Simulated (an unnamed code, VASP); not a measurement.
Zr3SnSe in VASP and in the unnamed code

The input INCAR:

```
SYSTEM = Zr3SnSe
ALGO = Normal
EDIFF = 1E-6
EDIFFG = -0.04
ENCUT = 600
GGA = PE
IBRION = 2
ISIF = 3
ISMEAR = 0
LASPH = .TRUE.
LCHARG = .FALSE.
LREAL = .FALSE.
LWAVE = .FALSE.
NELM = 80
NSW = 90
PREC = Accurate
SIGMA = 0.1
```

File KPOINTS:

```
k-points
0
G
  4 4 4
  0 0 0
```

The input POSCAR:

```
Zr3SnSe
1.0
    5.5179146000      0.0000000000      0.0000000000
    0.0000000000      5.5179146000      0.0000000000
    0.0000000000      0.0000000000      6.8048690200
Zr Sn Se
3 1 1
Direct
    0.5000000000      0.5000000000      0.0000000000
    0.0000000000      0.5000000000      0.5000000000
    0.5000000000      0.0000000000      0.5000000000
    0.0000000000      0.0000000000      0.5000000000
    0.5000000000      0.5000000000      0.5000000000
```

Input for the unnamed code:

```yaml
crystal:
  lattice:
    - [5.5179146, 0.0, 0.0]
    - [0.0, 5.5179146, 0.0]
    - [0.0, 0.0, 6.80486902]
  atoms:
    - { symbol: Zr, position: [0.5, 0.5, 0.0] }
    - { symbol: Zr, position: [0.0, 0.5, 0.5] }
    - { symbol: Zr, position: [0.5, 0.0, 0.5] }
    - { symbol: Sn, position: [0.0, 0.0, 0.5] }
    - { symbol: Se, position: [0.5, 0.5, 0.5] }
basis:
  ecutwfc: 420
kpoints:
  mp_grid: { grid: [4, 4, 4] }
hamiltonian:
  xc: pbe
scf:
  occupations: { method: gaussian, width: 0.1 }
  lower_state_search: "off"
output:
  forces: true
  stress: true
  eigenvalues: true
relax:
  adjacent_minimum: "off"
  f_tol: 0.04
  max_steps: 70
  cell: { stress_tol: 0.4 }
```

Alike in both runs: task relaxation of cell and atoms; functional PBE; k mesh 4 × 4 × 4; occupations gaussian, width 0.1 eV; no spin polarisation.

|  | VASP | unnamed code |
| --- | --- | --- |
| version | VASP 6.6.1 | unnamed code |
| potentials or method | VASP PAW PBE potentials, release 64 (Zr_sv, Sn_d, Se), cutoff 600 eV | scalar-relativistic, plane waves, PAW |
| valence electrons in the cell | 56 | 66 |

VASP gave:

| Property | Result |
| --- | --- |
| gap on the k mesh at the Fermi level, each at its own relaxed structure (eV) | none |
| relaxed volume (Å³/atom) | 30.09 |
| relaxed length of the cell vector where the two differ most in proportion (Å) | 4.952 |

Question: Which values does the unnamed code return?

Answer: gap on the k mesh at the Fermi level, each at its own relaxed structure (eV): none; relaxed volume (Å³/atom): 30.07; relaxed length of the cell vector where the two differ most in proportion (Å): 4.949.

A gap of «none» marks a metal or a gap that the smearing closes. VASP's potentials hold 56 valence electrons a cell and the unnamed code's 66, so a difference there can come from the potentials and not from the codes.

Noted on VASP's run: the volume moved by over 15 %.

How long it took:

|  | VASP | unnamed code |
| --- | --- | --- |
| wall time | not given | 160 s |
| run on | 1 core | 1 thread |
| processor | Intel Xeon 8259CL | Intel Xeon at 2.7 GHz |
| launch command | `mpirun -np 1 vasp_std > vasp.out` | `dft run input.yaml --threads 1 --pin off --max-ram 2560MiB --backend cpu --events-out ev --progress --plain --runs-dir out` |

Each run was timed once on a shared host, so it is rough. The unnamed code's time covers its whole relaxation, of 10 steps. The unnamed code was a development build. These times show the scale of the cost.
